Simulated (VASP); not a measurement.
# CdTe (Pm-3m) in VASP: a series of runs

CdTe is run at these levels: PBEsol, PBE; tasks: single point.

Everything below comes from runs of VASP 6.6.1. Logs are shortened: lines on timing, memory, paths and dates and some standing lists are left out, and cuts for length are marked.

### Step 1. The cell of the first run

The structure is cubic, space group Pm-3m (No. 221). Conventional cell: a = 3.761 Å, b = 3.761 Å, c = 3.761 Å, α = 90.00°, β = 90.00°, γ = 90.00°. Cd (site symmetry m-3m) has 8 Te at 3.26 Å and 6 Cd at 3.76 Å within 4.3 Å. Te (site symmetry m-3m) has 8 Cd at 3.26 Å and 6 Te at 3.76 Å within 4.3 Å.

### Step 2. Single point, PBEsol

The input, INCAR:

```
  ALGO = Normal
  EDIFF = 1E-6
  ENCUT = 500
  GGA = PS
  GGA_COMPAT = F
  ISIF = 2
  ISMEAR = -1
  LASPH = T
  LCHARG = F
  LREAL = F
  LWAVE = F
  NBANDS = 16
  NELM = 120
  PREC = Accurate
  SIGMA = 0.02
```

The input, KPOINTS:

```
k-points
0
Gamma
  4 4 4
```

The input, POSCAR:

```
CdTe
1.0
    3.7610754505      0.0000000000      0.0000000000
    0.0000000000      3.7610754505      0.0000000000
    0.0000000000      0.0000000000      3.7610754505
Cd Te
1 1
Direct
    0.0000000000      0.0000000000      0.0000000000
    0.5000000000      0.5000000000      0.5000000000
```

Potentials or basis: VASP PAW PBE potentials, release 64 (Cd, Te).

Launch:

```console
> cat potpaw_PBE.64/Cd/POTCAR potpaw_PBE.64/Te/POTCAR > POTCAR
> mpirun -np 1 vasp_std > vasp.out
```

OUTCAR:

```text
EDIFF = 1E-6
   ENCUT = 500
   GGA = PS
   ISIF = 2
   ISMEAR = -1
   LASPH = T
   LREAL = F
   NELM = 120
   PREC = Accurate

 ion  position               nearest neighbor table
   1  0.000  0.000  0.000-   2 3.26   2 3.26   2 3.26   2 3.26   2 3.26   2 3.26   2 3.26   2 3.26

   2  0.500  0.500  0.500-   1 3.26   1 3.26   1 3.26   1 3.26   1 3.26   1 3.26   1 3.26   1 3.26

  LATTYP: Found a simple cubic cell.
 ALAT       =     3.7610754505

  Lattice vectors:

 A1 = (   3.7610754505,   0.0000000000,   0.0000000000)
 A2 = (   0.0000000000,   3.7610754505,   0.0000000000)
 A3 = (   0.0000000000,   0.0000000000,   3.7610754505)

Analysis of symmetry for initial positions (statically):
=====================================================================
 Subroutine PRICEL returns:
 Original cell was already a primitive cell.

 Routine SETGRP: Setting up the symmetry group for a
 simple cubic supercell.

 Subroutine GETGRP returns: Found 48 space group operations
 (whereof 48 operations were pure point group operations)
 out of a pool of 48 trial point group operations.

The static configuration has the point symmetry O_h .

Analysis of symmetry for dynamics (positions and initial velocities):
=====================================================================
 Subroutine PRICEL returns:
 Original cell was already a primitive cell.

 Routine SETGRP: Setting up the symmetry group for a
 simple cubic supercell.

 Subroutine GETGRP returns: Found 48 space group operations
 (whereof 48 operations were pure point group operations)
 out of a pool of 48 trial point group operations.

The dynamic configuration has the point symmetry O_h .

 Subroutine INISYM returns: Found 48 space group operations
 (whereof 48 operations are pure point group operations),
 and found     1 'primitive' translations

----------------------------------------------------------------------------------------

                                     Primitive cell

  volume of cell :      53.2030

  direct lattice vectors                    reciprocal lattice vectors
     3.761075450  0.000000000  0.000000000     0.265881398  0.000000000  0.000000000
     0.000000000  3.761075450  0.000000000     0.000000000  0.265881398  0.000000000
     0.000000000  0.000000000  3.761075450     0.000000000  0.000000000  0.265881398

  length of vectors
     3.761075450  3.761075450  3.761075450     0.265881398  0.265881398  0.265881398

  position of ions in fractional coordinates (direct lattice)
     0.000000000  0.000000000  0.000000000
     0.500000000  0.500000000  0.500000000

  ion indices of the primitive-cell ions
   primitive index   ion index
                 1           1
                 2           2

----------------------------------------------------------------------------------------

 KPOINTS: k-points

Automatic generation of k-mesh.
 Grid dimensions read from file:
 generate k-points for:    4    4    4

 Generating k-lattice:

  Cartesian coordinates                     Fractional coordinates (reciprocal lattice)
     0.066470350  0.000000000  0.000000000     0.250000000  0.000000000  0.000000000
     0.000000000  0.066470350  0.000000000     0.000000000  0.250000000  0.000000000
     0.000000000  0.000000000  0.066470350     0.000000000  0.000000000  0.250000000

  Length of vectors
     0.066470350  0.066470350  0.066470350

  Shift w.r.t. Gamma in fractional coordinates (k-lattice)
     0.000000000  0.000000000  0.000000000

 Subroutine IBZKPT returns following result:
 ===========================================

 Found     10 irreducible k-points:

 Following reciprocal coordinates:
            Coordinates               Weight
  0.000000  0.000000  0.000000      1.000000
  0.250000  0.000000  0.000000      6.000000
  0.500000  0.000000  0.000000      3.000000
  0.250000  0.250000  0.000000     12.000000
  0.500000  0.250000  0.000000     12.000000
  0.500000  0.500000  0.000000      3.000000
  0.250000  0.250000  0.250000      8.000000
  0.500000  0.250000  0.250000     12.000000
  0.500000  0.500000  0.250000      6.000000
  0.500000  0.500000  0.500000      1.000000
   k-points           NKPTS =     10   k-points in BZ     NKDIM =     10   number of bands    NBANDS=     16
   number of dos      NEDOS =    301   number of ions     NIONS =      2
   total plane-waves  NPLWV =  21952
   dimension x,y,z NGX =    28 NGY =   28 NGZ =   28
   dimension x,y,z NGXF=    56 NGYF=   56 NGZF=   56
   ions per type =               1   1
   NGX,Y,Z   is equivalent  to a cutoff of  12.38, 12.38, 12.38 a.u.
   NGXF,Y,Z  is equivalent  to a cutoff of  24.75, 24.75, 24.75 a.u.
 SYSTEM =  unknown system
   PREC   = accura    normal or accurate (medium, high low for compatibility)
   ISTART =      0    job   : 0-new  1-cont  2-samecut
   ICHARG =      2    charge: 1-file 2-atom 10-const
   ISPIN  =      1    spin polarized calculation?
   LNONCOLLINEAR =      F non collinear calculations
   LSORBIT =      F    spin-orbit coupling
   LASPH  =      T    aspherical Exc in radial PAW
   ENCUT  =  500.0 eV  36.75 Ry    6.06 a.u.   6.86  6.86  6.86*2*pi/ulx,y,z
   NELM   =    120;   NELMIN=  2; NELMDL= -5     # of ELM steps
   EDIFF  = 0.1E-05   stopping-criterion for ELM
   LREAL  =      F    real-space projection
   EDIFFG = 0.1E-04   stopping-criterion for IOM
   NSW    =      0    number of steps for IOM
   IBRION =     -1    ionic relax: 0-MD 1-quasi-New 2-CG
   NFREE  =      0    steps in history (QN), initial steepest desc. (CG)
   ISIF   =      2    stress and relaxation
   ISYM   =      2    0-nonsym 1-usesym 2-fastsym
   POTIM  = 0.5000    time-step for ionic-motion
   TEBEG  =    0.0;   TEEND  =   0.0 temperature during run
   PSTRESS=    0.0 pullay stress
   NELECT =      18.0000    total number of electrons
   NUPDOWN=      -1.0000    fix difference up-down
   EMIN   =  10.00;   EMAX   =-10.00  energy-range for DOS
   EFERMI =   0.00;   METHOD = LEGACY
   ISMEAR =    -1;   SIGMA  =   0.02  broadening in eV -4-tet -1-fermi 0-gaus
   EFERMI_NEDOS =   21; number of points for ismear=-14 and -15
   IALGO  =     38    algorithm
   IMIX   =      4    mixing-type and parameters
     AMIX     =   0.40;   BMIX     =  1.00
     AMIX_MAG =   1.60;   BMIX_MAG =  1.00
  volume/ion in A,a.u.               =      26.60       179.52
  Fermi-wavevector in a.u.,A,eV,Ry     =   1.140741  2.155687 17.705118  1.301289
  Thomas-Fermi vector in A             =   2.277442
   LORBIT       =      0    0 simple, 1 ext, 2 COOP (PROOUT), +10 PAW based schemes
   GGA     = PS    functional components
   LHFCALC =     F    Hartree Fock is set to
   AEXX    =    0.0000 exact exchange contribution
   IVDW    =     0    specifies the selected vdW correction
   LEPSILON=     F    determine dielectric tensor
   LRPA    =     F    only Hartree local field effects (RPA)
 non-spin polarized calculation
  energy-cutoff  :      500.00
  volume of cell :       53.20
 maximum number of plane-waves:      1376
 NGX is ok and might be reduce to    28

 number of electron      17.9999993 magnetization

 Free energy of the ion-electron system (eV)
  ---------------------------------------------------
  ext. energy  EPLUGINS =         0.00000000
  ---------------------------------------------------
  free energy    TOTEN  =        -4.42830035 eV

  energy without entropy =       -4.41602356  energy(sigma->0) =       -4.42216196

 E-fermi :   5.1550     XC(G=0): -10.3138

 val. band max:        5.1403077821   @ k =   0.5000   0.5000   0.5000
 cond. band min:       5.1641489157   @ k =   0.5000   0.2500   0.0000
 fundamental gap:      0.0238411336
 Fermi energy:         5.1550290584

 k-point     1 :       0.0000    0.0000    0.0000
  band No.  band energies     occupation
      1      -7.5230      2.00000
      2      -3.7202      2.00000
      3      -3.7202      2.00000
      4      -3.4420      2.00000
      5      -3.4420      2.00000
      6      -3.4420      2.00000
      7       3.6136      2.00000
      8       3.7942      2.00000
      9       3.7942      2.00000
     10       3.7942      2.00000
     11       9.6464      0.00000
     12       9.6464      0.00000
     13      14.2610      0.00000
     14      14.2610      0.00000
     15      14.2610      0.00000
     16      17.6211      0.00000

 k-point     2 :       0.2500    0.0000    0.0000
  band No.  band energies     occupation
      1      -7.0915      2.00000
      2      -3.7049      2.00000
      3      -3.6381      2.00000
      4      -3.5202      2.00000
      5      -3.5202      2.00000
      6      -3.4376      2.00000
      7       0.4466      2.00000
      8       4.3825      2.00000
      9       4.3825      2.00000
     10       5.8290      0.00000
     11      10.0083      0.00000
     12      10.8256      0.00000
     13      11.9428      0.00000
     14      11.9428      0.00000
     15      13.4792      0.00000
     16      15.1613      0.00000

 k-point     3 :       0.5000    0.0000    0.0000
  band No.  band energies     occupation
      1      -6.5021      2.00000
      2      -3.6894      2.00000
      3      -3.6188      2.00000
      4      -3.5947      2.00000
      5      -3.5947      2.00000
      6      -3.4331      2.00000
      7      -1.1999      2.00000
      8       5.1816      0.41961
      9       5.1816      0.41961
     10       7.5804      0.00000
     11       8.2258      0.00000
     12      10.1218      0.00000
     13      10.1218      0.00000
     14      10.5860      0.00000
     15      13.4353      0.00000
     16      17.9575      0.00000

 k-point     4 :       0.2500    0.2500    0.0000
  band No.  band energies     occupation
      1      -6.7329      2.00000
      2      -3.6677      2.00000
      3      -3.5501      2.00000
      4      -3.5160      2.00000
      5      -3.5112      2.00000
      6      -3.4868      2.00000
      7       0.6207      2.00000
      8       1.7935      2.00000
      9       4.8018      2.00000
     10       6.9317      0.00000
     11       8.6297      0.00000
     12      11.7401      0.00000
     13      12.0870      0.00000
     14      12.3657      0.00000
     15      14.2562      0.00000
     16      14.8954      0.00000

 k-point     5 :       0.5000    0.2500    0.0000
  band No.  band energies     occupation
      1      -6.2909      2.00000
      2      -3.6369      2.00000
      3      -3.5632      2.00000
      4      -3.4828      2.00000
      5      -3.4640      2.00000
      6      -3.4053      2.00000
      7      -0.6685      2.00000
      8       2.2897      2.00000
      9       5.1641      0.77587
     10       5.3212      0.00049
     11       9.4692      0.00000
     12      10.9238      0.00000
     13      10.9278      0.00000
     14      12.9531      0.00000
     15      15.2282      0.00000
     16      16.3324      0.00000

 k-point     6 :       0.5000    0.5000    0.0000
  band No.  band energies     occupation
      1      -6.0713      2.00000
      2      -3.5994      2.00000
      3      -3.5315      2.00000
      4      -3.5315      2.00000
      5      -3.3098      2.00000
      6      -3.0317      2.00000
      7       0.4470      2.00000
      8       0.4470      2.00000
      9       2.7122      2.00000
     10       5.4769      0.00000
     11      11.2838      0.00000
     12      11.2838      0.00000
     13      12.0053      0.00000
     14      12.6660      0.00000
     15      13.9599      0.00000
     16      13.9599      0.00000

 k-point     7 :       0.2500    0.2500    0.2500
  band No.  band energies     occupation
      1      -6.4011      2.00000
      2      -3.6170      2.00000
      3      -3.6170      2.00000
      4      -3.5170      2.00000
      5      -3.5170      2.00000
      6      -3.3808      2.00000
      7       0.7537      2.00000
      8       2.4669      2.00000
      9       2.4669      2.00000
     10       6.6124      0.00000
     11       9.2861      0.00000
     12       9.2861      0.00000
     13      11.5914      0.00000
     14      14.0308      0.00000
     15      14.0308      0.00000
     16      15.8007      0.00000

 k-point     8 :       0.5000    0.2500    0.2500
  band No.  band energies     occupation
      1      -5.9993      2.00000
      2      -3.7109      2.00000
      3      -3.6080      2.00000
      4      -3.5112      2.00000
      5      -3.4051      2.00000
      6      -3.2766      2.00000
      7      -0.0150      2.00000
      8       2.3162      2.00000
      9       3.4697      2.00000
     10       5.1659      0.73447
     11       7.1945      0.00000
     12       9.4441      0.00000
     13      11.7497      0.00000
     14      14.6103      0.00000
     15      14.8718      0.00000
     16      16.6715      0.00000

 k-point     9 :       0.5000    0.5000    0.2500
  band No.  band energies     occupation
      1      -5.6590      2.00000
      2      -3.6991      2.00000
      3      -3.6991      2.00000
      4      -3.4523      2.00000
      5      -3.3067      2.00000
      6      -3.3031      2.00000
      7       1.2545      2.00000
      8       1.2545      2.00000
      9       3.3271      2.00000
     10       3.6982      2.00000
     11       7.9802      0.00000
     12       7.9802      0.00000
     13       8.9858      0.00000
     14      15.4479      0.00000
     15      18.1725      0.00000
     16      18.1725      0.00000

 k-point    10 :       0.5000    0.5000    0.5000
  band No.  band energies     occupation
      1      -4.9881      2.00000
      2      -3.8416      2.00000
      3      -3.8416      2.00000
      4      -3.8416      2.00000
      5      -3.3037      2.00000
      6      -3.3037      2.00000
      7       2.5156      2.00000
      8       2.5156      2.00000
      9       2.5156      2.00000
     10       5.1403      1.35227
     11       5.6239      0.00000
     12       5.6239      0.00000
     13       5.6239      0.00000
     14      21.0854      0.00000
     15      21.0854      0.00000
     16      21.0857      0.00000

------------------------ aborting loop because EDIFF is reached ----------------------------------------

  FORCE on cell =-STRESS in cart. coord.  units (eV):
  Direction    XX          YY          ZZ          XY          YZ          ZX
  --------------------------------------------------------------------------------------
  -------------------------------------------------------------------------------------
  Total       -0.5488951     -0.5488951     -0.5488951     -0.0000000      0.0000000     -0.0000000
  in kB      -16.5296559    -16.5296559    -16.5296559     -0.0000000      0.0000000     -0.0000000
  external PRESSURE =     -16.5296559 kB  Pullay stress =       0.0000000 kB

 VOLUME and BASIS-vectors are now :
 -----------------------------------------------------------------------------
  energy-cutoff  :      500.00
  volume of cell :       53.20
      direct lattice vectors                 reciprocal lattice vectors
     3.761075450  0.000000000  0.000000000     0.265881398  0.000000000  0.000000000
     0.000000000  3.761075450  0.000000000     0.000000000  0.265881398  0.000000000
     0.000000000  0.000000000  3.761075450     0.000000000  0.000000000  0.265881398

 POSITION                                       TOTAL-FORCE (eV/Angst)
 -----------------------------------------------------------------------------------
      0.00000      0.00000      0.00000         0.000000      0.000000      0.000000
      1.88054      1.88054      1.88054         0.000000      0.000000      0.000000
 -----------------------------------------------------------------------------------
    total drift:                               -0.000000      0.000000     -0.000000

  FREE ENERGIE OF THE ION-ELECTRON SYSTEM (eV)
  ---------------------------------------------------
  free  energy   TOTEN  =        -4.4283003468 eV

  energy  without entropy=       -4.4160235634  energy(sigma->0) =       -4.42216196
```

Run time: 6.7 s. Hardware: 1 thread of Intel Xeon 8259CL, shared host; peak memory 0.16 GiB.

What came out:

- Free energy: -4.4283 eV
- Pressure: -1.7 GPa
- Band gap on the k mesh: zero (bands 9 and 10 overlap by 1.48 eV)

Caveat: the k points lie up to 0.42 Å⁻¹ apart, too coarse for converged energies and pressures of a metal; the structure was generated, so it needn't be the stable form of CdTe; the PAW data sets were made with another functional, which shifts forces and pressure a little; spin-orbit coupling is left out, which moves the levels of the heavy elements.

### Step 3. Single point, PBE, non-collinear spin, zero start, spin-orbit coupling

The input, INCAR:

```
  ALGO = Normal
  EDIFF = 1E-6
  ENCUT = 500
  GGA = PE
  GGA_COMPAT = False
  ISIF = 2
  ISMEAR = -1
  LASPH = True
  LCHARG = True
  LORBIT = 11
  LORBMOM = True
  LREAL = False
  LSORBIT = True
  LVHAR = True
  LWAVE = False
  MAGMOM = 0 0 0 0 0 0
  NBANDS = 30
  NELM = 200
  PREC = Accurate
  SIGMA = 0.02
```

The input, KPOINTS:

```
k-points
0
Gamma
  6 6 6
```

POSCAR is that of step 2.

Potentials or basis: VASP PAW PBE potentials, release 64 (Cd, Te).

Launch:

```console
> cat potpaw_PBE.64/Cd/POTCAR potpaw_PBE.64/Te/POTCAR > POTCAR
> mpirun -np 1 vasp_ncl > vasp.out
```

It took 54 s on 1 thread of Intel Xeon 8259CL, shared host; peak memory 0.26 GiB.

It converged, with:

| Property | Result |
| --- | --- |
| Free energy | -3.9279 eV |
| Pressure | 1.0 GPa |
| Net moment | 0.00 μB per cell |
| Valence electrons inside the program's atomic spheres | Cd 10.23; Te 3.31 |

Moments on the atoms (μB; x, y, z):
```
Cd  0.00 0.00 0.00
Te  0.00 0.00 0.00
```

Caveat: the structure was generated, so it needn't be the stable form of CdTe.

The gap in the log of VASP goes by the Fermi energy; the results here count the filled bands.